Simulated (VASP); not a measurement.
Input of a VASP 6.6.1 run:

Contents of INCAR:

```
SYSTEM = V4O
PREC = Accurate
ENCUT = 520
EDIFF = 1E-7
ISMEAR = 0
SIGMA = 0.1
LREAL = .False.
LASPH = .True.
NELM = 60
ALGO = Normal
ISIF = 2
LWAVE = .False.
LCHARG = .False.
LDIPOL = .True.
IDIPOL = 3
DIPOL = 0.5 0.5 0.341
GGA = PE
NBANDS = 37
```

KPOINTS

```
regular mesh
0
Gamma
  9 9 1
  0 0 0
```

POSCAR

```
V4O
1.0
    2.9971751491      0.0000000000      0.0000000000
    0.0000000000      2.9971751491      0.0000000000
    0.0000000000      0.0000000000     21.3333819395
V O
4 1
Direct
    0.5000000000      0.5000000000      0.1874995728
    0.0000000000      0.0000000000      0.2577457053
    0.5000000000      0.5000000000      0.3267158760
    0.0000000000      0.0000000000      0.3906263884
    0.5000000000      0.5000000000      0.5429697913
```

Potentials or basis: VASP PAW PBE potentials, release 64 (V_sv, O).

Launch:

```console
$ cat potpaw_PBE.64/V_sv/POTCAR potpaw_PBE.64/O/POTCAR > POTCAR
$ mpirun -np 1 vasp_std > vasp.out
```

Question: Estimate the largest force.

Answer: 1.185 eV/Å.

Question: Predict the band gap on the k mesh.

Answer: Zero (band 29 reaches -1.16 eV, above the bottom of band 30 at -1.53 eV).

Forces in eV/Å, atoms in the order of the input:
```
V    0.000  0.000  0.541
V    0.000  0.000 -0.597
V    0.000  0.000 -0.235
V    0.000  0.000  1.185
O    0.000  0.000 -0.894
```

Caveat: the run has no spin polarisation. With open d or f shells a metallic result of PBE can be an artefact of self-interaction; +U or a hybrid may open a gap.

The PBE single point behind this (5 atoms in its input) needed 1.8 min of wall time on one MPI rank of Intel Xeon 6975P-C (Granite Rapids). The host was shared with other jobs.
